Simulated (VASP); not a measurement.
# SnSe2 (P-3m1) in VASP: further runs

SnSe2 is run at these levels: PBEsol; tasks: single point, relaxation of cell and atoms.

Everything below comes from runs of VASP 6.6.1. Logs are shortened: lines on timing, memory, paths and dates and some standing lists are left out, and cuts for length are marked.

### Step 1. The cell of the first run

It takes space group P-3m1 (No. 164, trigonal). The conventional cell has a = 3.817 Å, b = 3.817 Å, c = 6.155 Å, α = 90.00°, β = 90.00°, γ = 120.00°. Sn (site symmetry -3m) has 6 Se at 2.72 Å within 3.6 Å. Se (site symmetry 3m) has 3 Sn at 2.72 Å and 12 Se at 3.71 to 3.86 Å within 3.9 Å.

### Step 2. Single point, PBEsol

INCAR reads:

```
PREC = Accurate ; ENCUT = 520
EDIFF = 1E-6 ; ISMEAR = 0
SIGMA = 0.02 ; LREAL = F
LASPH = T ; NELM = 60
ALGO = Normal ; ISIF = 2
LWAVE = F ; LCHARG = F
GGA = PS ; NBANDS = 20
```

KPOINTS reads:

```
regular mesh
0
Gamma
  12 12 4
```

POSCAR reads:

```
SnSe2
1.0
    3.8174487323      0.0000000000      0.0000000000
   -1.9087243662      3.3060075798      0.0000000000
    0.0000000000      0.0000000000      6.1546758477
Sn Se
1 2
Direct
    0.0000000000      0.0000000000      0.0000000000
    0.6666666667      0.3333333333      0.7421700582
    0.3333333333      0.6666666667      0.2578299418
```

Potentials or basis: VASP PAW PBE potentials, release 64 (Sn_d, Se).

On the command line:

```sh
cat potpaw_PBE.64/Sn_d/POTCAR potpaw_PBE.64/Se/POTCAR > POTCAR
mpirun -np 1 vasp_std > vasp.out
```

OUTCAR:

```text
PREC = Accurate
   ENCUT = 520
   EDIFF = 1E-6
   ISMEAR = 0
   LREAL = F
   LASPH = T
   NELM = 60
   ISIF = 2
   GGA = PS

 ion  position               nearest neighbor table
   1  0.000  0.000  0.000-   2 2.72   3 2.72   2 2.72   3 2.72   2 2.72   3 2.72
   2  0.667  0.333  0.742-   1 2.72   1 2.72   1 2.72
   3  0.333  0.667  0.258-   1 2.72   1 2.72   1 2.72

  LATTYP: Found a hexagonal cell.
 ALAT       =     3.8174487323
 C/A-ratio  =     1.6122484621

  Lattice vectors:

 A1 = (   3.8174487323,   0.0000000000,   0.0000000000)
 A2 = (  -1.9087243662,   3.3060075798,   0.0000000000)
 A3 = (   0.0000000000,   0.0000000000,   6.1546758477)

Analysis of symmetry for initial positions (statically):
=====================================================================
 Subroutine PRICEL returns:
 Original cell was already a primitive cell.

 Routine SETGRP: Setting up the symmetry group for a
 hexagonal supercell.

 Subroutine GETGRP returns: Found 12 space group operations
 (whereof 12 operations were pure point group operations)
 out of a pool of 24 trial point group operations.

The static configuration has the point symmetry D_3d.

Analysis of symmetry for dynamics (positions and initial velocities):
=====================================================================
 Subroutine PRICEL returns:
 Original cell was already a primitive cell.

 Routine SETGRP: Setting up the symmetry group for a
 hexagonal supercell.

 Subroutine GETGRP returns: Found 12 space group operations
 (whereof 12 operations were pure point group operations)
 out of a pool of 24 trial point group operations.

The dynamic configuration has the point symmetry D_3d.

 Subroutine INISYM returns: Found 12 space group operations
 (whereof 12 operations are pure point group operations),
 and found     1 'primitive' translations

----------------------------------------------------------------------------------------

                                     Primitive cell

  volume of cell :      77.6752

  direct lattice vectors                    reciprocal lattice vectors
     3.817448732  0.000000000  0.000000000     0.261955057  0.151239823  0.000000000
    -1.908724366  3.306007580  0.000000000     0.000000000  0.302479645  0.000000000
     0.000000000  0.000000000  6.154675848     0.000000000  0.000000000  0.162478094

  length of vectors
     3.817448732  3.817448732  6.154675848     0.302479645  0.302479645  0.162478094

  position of ions in fractional coordinates (direct lattice)
     0.000000000  0.000000000  0.000000000
     0.666666667  0.333333333  0.742170058
     0.333333333  0.666666667  0.257829942

  ion indices of the primitive-cell ions
   primitive index   ion index
                 1           1
                 2           2
                 3           3

----------------------------------------------------------------------------------------

 KPOINTS: regular mesh

Automatic generation of k-mesh.
 Grid dimensions read from file:
 generate k-points for:   12   12    4

 Generating k-lattice:

  Cartesian coordinates                     Fractional coordinates (reciprocal lattice)
     0.021829588  0.012603319  0.000000000     0.083333333 -0.000000000  0.000000000
     0.000000000  0.025206637  0.000000000     0.000000000  0.083333333  0.000000000
     0.000000000  0.000000000  0.040619523     0.000000000  0.000000000  0.250000000

  Length of vectors
     0.025206637  0.025206637  0.040619523

  Shift w.r.t. Gamma in fractional coordinates (k-lattice)
     0.000000000  0.000000000  0.000000000

 Subroutine IBZKPT returns following result:
 ===========================================

 Found     69 irreducible k-points:

 Following reciprocal coordinates:
            Coordinates               Weight
  0.000000  0.000000  0.000000      1.000000
  0.083333  0.000000  0.000000      6.000000
  0.166667  0.000000  0.000000      6.000000
  0.250000  0.000000  0.000000      6.000000
  0.333333  0.000000  0.000000      6.000000
  0.416667  0.000000  0.000000      6.000000
[... 16 lines left out ...]
  0.166667  0.000000  0.250000      6.000000
  0.000000  0.166667  0.250000      6.000000
 [... further k-points ...]
   k-points           NKPTS =     69   k-points in BZ     NKDIM =     69   number of bands    NBANDS=     20
   number of dos      NEDOS =    301   number of ions     NIONS =      3
   total plane-waves  NPLWV =  37632
   dimension x,y,z NGX =    28 NGY =   28 NGZ =   48
   dimension x,y,z NGXF=    56 NGYF=   56 NGZF=   96
   ions per type =               1   2
   NGX,Y,Z   is equivalent  to a cutoff of  12.19, 12.19, 12.97 a.u.
   NGXF,Y,Z  is equivalent  to a cutoff of  24.39, 24.39, 25.93 a.u.
 SYSTEM =  unknown system
   PREC   = accura    normal or accurate (medium, high low for compatibility)
   ISTART =      0    job   : 0-new  1-cont  2-samecut
   ICHARG =      2    charge: 1-file 2-atom 10-const
   ISPIN  =      1    spin polarized calculation?
   LNONCOLLINEAR =      F non collinear calculations
   LSORBIT =      F    spin-orbit coupling
   LASPH  =      T    aspherical Exc in radial PAW
   ENCUT  =  520.0 eV  38.22 Ry    6.18 a.u.   7.10  7.10 11.44*2*pi/ulx,y,z
   NELM   =     60;   NELMIN=  2; NELMDL= -5     # of ELM steps
   EDIFF  = 0.1E-05   stopping-criterion for ELM
   LREAL  =      F    real-space projection
   EDIFFG = 0.1E-04   stopping-criterion for IOM
   NSW    =      0    number of steps for IOM
   IBRION =     -1    ionic relax: 0-MD 1-quasi-New 2-CG
   NFREE  =      0    steps in history (QN), initial steepest desc. (CG)
   ISIF   =      2    stress and relaxation
   ISYM   =      2    0-nonsym 1-usesym 2-fastsym
   POTIM  = 0.5000    time-step for ionic-motion
   TEBEG  =    0.0;   TEEND  =   0.0 temperature during run
   PSTRESS=    0.0 pullay stress
   NELECT =      26.0000    total number of electrons
   NUPDOWN=      -1.0000    fix difference up-down
   EMIN   =  10.00;   EMAX   =-10.00  energy-range for DOS
   EFERMI =   0.00;   METHOD = LEGACY
   ISMEAR =     0;   SIGMA  =   0.02  broadening in eV -4-tet -1-fermi 0-gaus
   EFERMI_NEDOS =   21; number of points for ismear=-14 and -15
   IALGO  =     38    algorithm
   IMIX   =      4    mixing-type and parameters
     AMIX     =   0.40;   BMIX     =  1.00
     AMIX_MAG =   1.60;   BMIX_MAG =  1.00
  volume/ion in A,a.u.               =      25.89       174.73
  Fermi-wavevector in a.u.,A,eV,Ry     =   1.136681  2.148015 17.579316  1.292043
  Thomas-Fermi vector in A             =   2.273386
   LORBIT       =      0    0 simple, 1 ext, 2 COOP (PROOUT), +10 PAW based schemes
   GGA     = PS    functional components
   LHFCALC =     F    Hartree Fock is set to
   AEXX    =    0.0000 exact exchange contribution
   IVDW    =     0    specifies the selected vdW correction
   LEPSILON=     F    determine dielectric tensor
   LRPA    =     F    only Hartree local field effects (RPA)
 non-spin polarized calculation
 Gauss-broadening in eV      SIGMA  =   0.02
  energy-cutoff  :      520.00
  volume of cell :       77.68
 maximum number of plane-waves:      2121
   NGX = 15   NGY = 15   NGZ = 23

 number of electron      26.0000005 magnetization

 Free energy of the ion-electron system (eV)
  ---------------------------------------------------
  ext. energy  EPLUGINS =         0.00000000
  ---------------------------------------------------
  free energy    TOTEN  =       -12.98414789 eV

  energy without entropy =      -12.98414789  energy(sigma->0) =      -12.98414789

 E-fermi :   4.1675     XC(G=0):  -9.6546

 val. band max:        4.0530717822   @ k =   0.0833   0.0833   0.0000
 cond. band min:       4.6516597914   @ k =   0.0000   0.4167   0.2500
 fundamental gap:      0.5985880092
 Fermi energy:         4.1675315027

 k-point     1 :       0.0000    0.0000    0.0000
  band No.  band energies     occupation
      1     -17.1313      2.00000
      2     -17.1313      2.00000
      3     -17.0936      2.00000
      4     -17.0812      2.00000
      5     -17.0812      2.00000
      6      -9.8348      2.00000
[... 12 lines left out ...]
     19      12.9775      0.00000
     20      12.9781      0.00000

 k-point     2 :       0.0833    0.0000    0.0000
  band No.  band energies     occupation
      1     -17.1341      2.00000
      2     -17.1286      2.00000
      3     -17.0917      2.00000
      4     -17.0830      2.00000
      5     -17.0810      2.00000
      6      -9.7666      2.00000
[... 12 lines left out ...]
     19      12.2595      0.00000
     20      13.0539      0.00000

 k-point     3 :       0.1667    0.0000    0.0000
  band No.  band energies     occupation
      1     -17.1428      2.00000
      2     -17.1219      2.00000
      3     -17.0895      2.00000
      4     -17.0841      2.00000
      5     -17.0798      2.00000
      6      -9.5664      2.00000
[... 12 lines left out ...]
     19      12.0890      0.00000
     20      13.2131      0.00000

 k-point     4 :       0.2500    0.0000    0.0000
  band No.  band energies     occupation
      1     -17.1558      2.00000
      2     -17.1148      2.00000
      3     -17.0949      2.00000
      4     -17.0761      2.00000
      5     -17.0761      2.00000
      6      -9.2500      2.00000
[... 12 lines left out ...]
     19      12.1550      0.00000
     20      13.5418      0.00000

 k-point     5 :       0.3333    0.0000    0.0000
  band No.  band energies     occupation
      1     -17.1697      2.00000
      2     -17.1106      2.00000
      3     -17.1002      2.00000
      4     -17.0694      2.00000
      5     -17.0673      2.00000
      6      -8.8529      2.00000
[... 12 lines left out ...]
     19      12.9141      0.00000
     20      13.7987      0.00000
[... 353 lines left out ...]
      6      -9.6718      2.00000
[... 12 lines left out ...]
     19      12.0812      0.00000
     20      12.9105      0.00000

 k-point    22 :       0.0000    0.0833    0.2500
  band No.  band energies     occupation
      1     -17.1341      2.00000
      2     -17.1286      2.00000
      3     -17.0916      2.00000
      4     -17.0830      2.00000
      5     -17.0810      2.00000
      6      -9.6717      2.00000
[... 12 lines left out ...]
     19      12.0031      0.00000
     20      12.6059      0.00000

 k-point    23 :       0.1667    0.0000    0.2500
  band No.  band energies     occupation
      1     -17.1428      2.00000
      2     -17.1219      2.00000
      3     -17.0895      2.00000
      4     -17.0841      2.00000
      5     -17.0798      2.00000
      6      -9.4737      2.00000
[... 12 lines left out ...]
     19      12.1633      0.00000
     20      13.1046      0.00000

 k-point    24 :       0.0000    0.1667    0.2500
  band No.  band energies     occupation
      1     -17.1428      2.00000
      2     -17.1219      2.00000
      3     -17.0895      2.00000
      4     -17.0841      2.00000
      5     -17.0798      2.00000
      6      -9.4734      2.00000
[... 12 lines left out ...]
     19      11.8835      0.00000
     20      12.8542      0.00000

 [... further k-points ...]
[... 5 lines left out ...]
  --------------------------------------------------------------------------------------
  -------------------------------------------------------------------------------------
  Total        0.0536913      0.0536913      0.0582342     -0.0000000      0.0000000     -0.0000000
  in kB        1.1074712      1.1074712      1.2011762     -0.0000000      0.0000000     -0.0000000
  external PRESSURE =       1.1387062 kB  Pullay stress =       0.0000000 kB

 VOLUME and BASIS-vectors are now :
 -----------------------------------------------------------------------------
  energy-cutoff  :      520.00
  volume of cell :       77.68
      direct lattice vectors                 reciprocal lattice vectors
     3.817448732  0.000000000  0.000000000     0.261955057  0.151239823  0.000000000
    -1.908724366  3.306007580  0.000000000     0.000000000  0.302479645  0.000000000
     0.000000000  0.000000000  6.154675848     0.000000000  0.000000000  0.162478094

 POSITION                                       TOTAL-FORCE (eV/Angst)
 -----------------------------------------------------------------------------------
      0.00000      0.00000      0.00000         0.000000      0.000000      0.000000
      1.90872      1.10200      4.56782        -0.000000      0.000000     -0.022020
     -0.00000      2.20401      1.58686         0.000000      0.000000      0.022020
 -----------------------------------------------------------------------------------
    total drift:                               -0.000000     -0.000000      0.000000

  FREE ENERGIE OF THE ION-ELECTRON SYSTEM (eV)
  ---------------------------------------------------
  free  energy   TOTEN  =       -12.9841478881 eV

  energy  without entropy=      -12.9841478881  energy(sigma->0) =      -12.98414789
```

It took 74 s on 1 thread of AMD EPYC 7R32 (Zen 2), shared host; peak memory 0.22 GiB.

What came out:

* Free energy: -12.9841 eV
* Pressure: 0.1 GPa
* Largest force: 0.022 eV/Å
* Band gap on the k mesh: 0.60 eV (least direct gap 0.99 eV)

Forces in eV/Å, atoms in the order of the input:
```
Sn   0.000  0.000  0.000
Se   0.000  0.000 -0.022
Se   0.000  0.000  0.022
```

Levels at points of the mesh, in eV from the valence-band top:
```
           k point  band 9  band 10  band 11  band 12  band 13  band 14  band 15  band 16  band 17  band 18
(0.00, 0.00, 0.00)   -0.60    -0.60    -0.36    -0.36    -0.14     0.85     2.94     4.56     4.56     7.96
(0.50, 0.00, 0.00)   -4.41    -3.07    -2.55    -1.46    -0.30     1.10     3.57     5.11     5.12     6.78
(0.00, 0.00, 0.50)   -2.30    -0.72    -0.72    -0.17    -0.17     2.43     2.83     4.26     4.26     7.61
(0.50, 0.00, 0.50)   -4.93    -2.33    -2.06    -0.95    -0.77     0.62     3.94     4.55     5.64     6.03
```

Caveat: semilocal functionals underestimate gaps, and a narrow one can read as zero; the PAW data sets were made with another functional, which shifts forces and pressure a little; spin-orbit coupling is left out, which moves the levels of the heavy elements; this functional lacks dispersion, which binds layers or chains, so the pressure and a relaxed spacing across them are unreliable. A k mesh can miss the band edges.

### Step 3. Relaxation of cell and atoms, PBEsol

This run uses another cell than the first one, of 27.64 Å³/atom.

INCAR reads:

```
SYSTEM = SnSe2
  PREC = Accurate
  ENCUT = 600
  EDIFF = 1E-7
  ISMEAR = 0
  SIGMA = 0.02
  LREAL = .FALSE.
  LASPH = .TRUE.
  NELM = 100
  ALGO = Normal
  ISIF = 3
  LWAVE = .FALSE.
  LCHARG = .FALSE.
  GGA = PS
  IBRION = 2
  NSW = 100
  EDIFFG = -0.005
```

KPOINTS reads:

```
Automatic mesh
0
G
  12 12 4
  0 0 0
```

POSCAR reads:

```
SnSe2
1.0
    3.8418991364      0.0000000000      0.0000000000
   -1.9209495682      3.3271822509      0.0000000000
    0.0000000000      0.0000000000      6.4858801000
Sn Se
1 2
Direct
    0.0000000000      0.0000000000      0.0000000000
    0.6666666700      0.3333333300      0.7570988600
    0.3333333300      0.6666666700      0.2429011400
```

Potentials or basis: VASP PAW PBE potentials, release 64 (Sn_d, Se).

On the command line:

```sh
cat potpaw_PBE.64/Sn_d/POTCAR potpaw_PBE.64/Se/POTCAR > POTCAR
mpirun -np 1 vasp_std > vasp.out
```

It took 17 min on 1 thread of AMD EPYC 7R32 (Zen 2), shared host; peak memory 0.29 GiB.

Results (log left out):

```
Free energy                           : -12.9847 eV
Relaxed volume                        : 25.86 Å³/atom
Relaxed cell                          : a = 3.819 Å, b = 3.819 Å, c = 6.141 Å, α = 90.00°, β = 90.00°, γ = 120.00°
Space group after relaxing (to 0.1 Å) : P-3m1 (No. 164)
Energy gained by relaxing             : 4.6 meV/atom
Ionic steps                           : 16
Pressure after relaxing               : 0.0 GPa
Largest force after relaxing          : 0.004 eV/Å
Band gap on the k mesh                : 0.58 eV (least direct gap 0.96 eV)
```

Forces on the atoms (eV/Å):
```
Sn   0.000  0.000  0.000
Se   0.000  0.000  0.004
Se   0.000  0.000 -0.004
```

The path:
| step | energy change (eV) | largest force (eV/Å) | pressure (GPa) | volume (Å³) |
| --- | --- | --- | --- | --- |
| 1 | 0.0000 | 0.0639 | -0.69 | 82.91 |
| 2 | -0.0034 | 0.1546 | 0.29 | 81.50 |
| 3 | -0.0035 | 0.1429 | 0.17 | 81.67 |
| 4 | -0.0050 | 0.0572 | -0.01 | 81.56 |
| 5 | -0.0051 | 0.0326 | -0.07 | 81.53 |
| 6 | -0.0057 | 0.0319 | -0.07 | 81.36 |
| 7 | -0.0075 | 0.0301 | -0.07 | 80.86 |
| 8 | -0.0106 | 0.0283 | -0.04 | 79.85 |
| 9 | -0.0138 | 0.0296 | 0.13 | 77.83 |
| 10 | -0.0138 | 0.0291 | 0.17 | 77.47 |
| 11 | -0.0082 | 0.1942 | -1.14 | 78.22 |
| 12 | -0.0139 | 0.0014 | 0.01 | 77.56 |
| 13 | -0.0139 | 0.0009 | 0.01 | 77.56 |
| 14 | -0.0125 | 0.0985 | -0.58 | 77.89 |
| 15 | -0.0139 | 0.0003 | 0.01 | 77.56 |
| 16 | -0.0139 | 0.0040 | 0.01 | 77.57 |

Final structure:
```cif
data_structure
_symmetry_space_group_name_H-M 'P 1'
_symmetry_Int_Tables_number 1
_cell_length_a 3.8193
_cell_length_b 3.8193
_cell_length_c 6.1406
_cell_angle_alpha 90.000
_cell_angle_beta 90.000
_cell_angle_gamma 120.000
_cell_volume 77.57
loop_
_atom_site_label
_atom_site_type_symbol
_atom_site_fract_x
_atom_site_fract_y
_atom_site_fract_z
_atom_site_occupancy
Sn1 Sn 0.00000 0.00000 0.00000 1
Se1 Se 0.66667 0.33333 0.74123 1
Se2 Se 0.33333 0.66667 0.25876 1
```

Levels at points of the mesh, in eV from the valence-band top:
| k point | band 9 | band 10 | band 11 | band 12 | band 13 | band 14 | band 15 | band 16 | band 17 |
| --- | --- | --- | --- | --- | --- | --- | --- | --- | --- |
| (0.00, 0.00, 0.00) | -0.61 | -0.61 | -0.38 | -0.38 | -0.14 | 0.82 | 2.93 | 4.55 | 4.55 |
| (0.50, 0.00, 0.00) | -4.41 | -3.10 | -2.56 | -1.49 | -0.31 | 1.09 | 3.54 | 5.08 | 5.09 |
| (0.00, 0.00, 0.50) | -2.33 | -0.74 | -0.74 | -0.18 | -0.18 | 2.42 | 2.82 | 4.24 | 4.24 |
| (0.50, 0.00, 0.50) | -4.95 | -2.34 | -2.07 | -0.97 | -0.80 | 0.60 | 3.92 | 4.53 | 5.64 |

Caveat: semilocal functionals underestimate gaps, and a narrow one can read as zero; the PAW data sets were made with another functional, which shifts forces and pressure a little; spin-orbit coupling is left out, which moves the levels of the heavy elements; this functional lacks dispersion, which binds layers or chains, so the pressure and a relaxed spacing across them are unreliable.
